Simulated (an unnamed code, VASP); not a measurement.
## Two plane-wave programs on Ni

INCAR

```
PREC = Accurate
ENCUT = 520
EDIFF = 1E-6
ISMEAR = -1
SIGMA = 0.1
LREAL = F
LASPH = T
NELM = 100
ALGO = Normal
ISIF = 2
LWAVE = F
LCHARG = F
NBANDS = 28
```

KPOINTS

```
regular mesh
0
Gamma
  9 9 9
```

The input POSCAR:

```
Ni
1.0
    3.5238700000      0.0000000000      0.0000000000
    0.0000000000      3.5238700000      0.0000000000
    0.0000000000      0.0000000000      3.5238700000
Ni
4
Direct
    0.0000000000      0.0000000000      0.0000000000
    0.5000000000      0.5000000000      0.0000000000
    0.5000000000      0.0000000000      0.5000000000
    0.0000000000      0.5000000000      0.5000000000
```

Input for the unnamed code:

```yaml
crystal:
  lattice:
    - [3.52387, 0.0, 0.0]
    - [0.0, 3.52387, 0.0]
    - [0.0, 0.0, 3.52387]
  atoms:
    - { symbol: Ni, position: [0.0, 0.0, 0.0] }
    - { symbol: Ni, position: [0.5, 0.5, 0.0] }
    - { symbol: Ni, position: [0.5, 0.0, 0.5] }
    - { symbol: Ni, position: [0.0, 0.5, 0.5] }
kpoints:
  mp_grid: { grid: [9, 9, 9] }
scf:
  occupations: { method: fermi_dirac, width: 0.1 }
  lower_state_search: "off"
hamiltonian:
  xc: lda
  pseudopotentials: { kind: paw }
output:
  forces: true
  stress: true
  eigenvalues: true
  write_density: true
  write_potential: true
  elf: true
  volumetric_format: npy
```

Alike in both runs: task single point; functional LDA; k mesh 9 × 9 × 9; occupations fermi-dirac, width 0.1 eV; no spin polarisation.

```csv
,VASP,unnamed code
version,VASP 6.6.1,unnamed code
potentials or method,"VASP PAW LDA potentials, release 64 (Ni)","PAW with the unnamed code's default frozen-core files, scalar-relativistic"
plane-wave cutoff (eV),520,420
valence electrons in the cell,40,72
```

|  | VASP | unnamed code | unnamed code less VASP |
| --- | --- | --- | --- |
| pressure (GPa) | -18.2 | -18.3 | -0.19 |

LDA's correlation is that of Perdew and Zunger in VASP and of Perdew and Wang (1992) in the unnamed code. VASP's potentials hold 40 valence electrons a cell and the unnamed code's 72, so a difference there can come from the potentials and not from the codes.

Run times:

- unnamed code: 1.8 s of wall time on 2 threads of an Arm Neoverse V2, started by `dft run input.yaml --threads 2 --pin off --max-ram 6144MiB --backend cpu --events-out ev --progress --plain --runs-dir out`.

Each time is that of a single run on a host shared with other jobs, which can slow it. A time includes anything else that the run computed. The unnamed code was a development build. These times show the scale of the cost.
